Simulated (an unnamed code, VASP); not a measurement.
## Al in VASP and in the unnamed code

```
CELL_PARAMETERS angstrom
0.00000 1.99178 1.99178
1.99178 0.00000 1.99178
1.99178 1.99178 0.00000
ATOMIC_POSITIONS crystal
Al 0.00000 0.00000 0.00000
```

Alike in both runs: functional LDA; k mesh 18 × 18 × 18; occupations gaussian, width 0.1 eV; no spin polarisation.

The unnamed code relaxed the structure, and its values are those at the end. VASP's run is a single point on that final structure, the one shown.

|  | VASP | unnamed code |
| --- | --- | --- |
| version | VASP 6.6.1 | unnamed code |
| potentials or method | VASP PAW LDA potentials, release 64 (Al), cutoff 500 eV | scalar-relativistic, plane waves, PAW |
| valence electrons in the cell | 3 | 3 |

The unnamed code gave:

```
gap on the k mesh at the Fermi level (eV) : none
pressure (GPa)                            : 0.0
```

Q: What did VASP give for the same quantities?

A: gap on the k mesh at the Fermi level (eV): none; pressure (GPa): 0.1.

LDA's correlation is that of Perdew and Zunger in VASP and of Perdew and Wang (1992) in the unnamed code. A gap of «none» marks a metal or a gap that the smearing closes.

Run times:

- unnamed code: 0.61 s of wall time on 8 threads of an Intel Xeon 6975P-C (Granite Rapids), started by `dft run input.yaml --threads 8 --pin off --max-ram 24576MiB --backend cpu --events-out ev --progress --plain --runs-dir out`.

Each time is that of a single run on a shared host, so it is rough. The unnamed code's time covers its whole relaxation, of 4 steps. The unnamed code was a development build.
